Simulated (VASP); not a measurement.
Si8N (a cell with a defect), 9 atoms in the cell. The cell holds a defect, 9 atoms: a = 5.691 Å, b = 5.691 Å, c = 5.691 Å, α = 109.87°, β = 109.87°, γ = 109.87°. 

```yaml
Program: VASP 6.6.1
Task: single point
Functional: LDA
Potentials_or_basis: VASP PAW LDA potentials, release 64 (Si, N)
Cutoff: 520 eV
k_mesh: 6 × 6 × 6
Occupations: gaussian, width 0.15 eV
Spin: no spin polarisation
Dipole_correction: no
Further_INCAR_settings: ALGO = Normal; EDIFF = 1e-07; NBANDS = 28
```

Potentials or basis: VASP PAW LDA potentials, release 64 (Si, N).

The run is started by

```bash
$ cat potpaw_LDA.64/Si/POTCAR potpaw_LDA.64/N/POTCAR > POTCAR
$ mpirun -np 1 vasp_std > vasp.out
```

Hardware: 1 thread of AMD EPYC 9R45 96-Core Processor (Zen 5), on a shared host.

Q: Estimate the wall time of this run.

A: Run time: 5.3 min on 1 thread of AMD EPYC 9R45 96-Core Processor (Zen 5), with other jobs on the host, peak memory 0.4 GiB. Counts: scf iterations 17, k points 112.
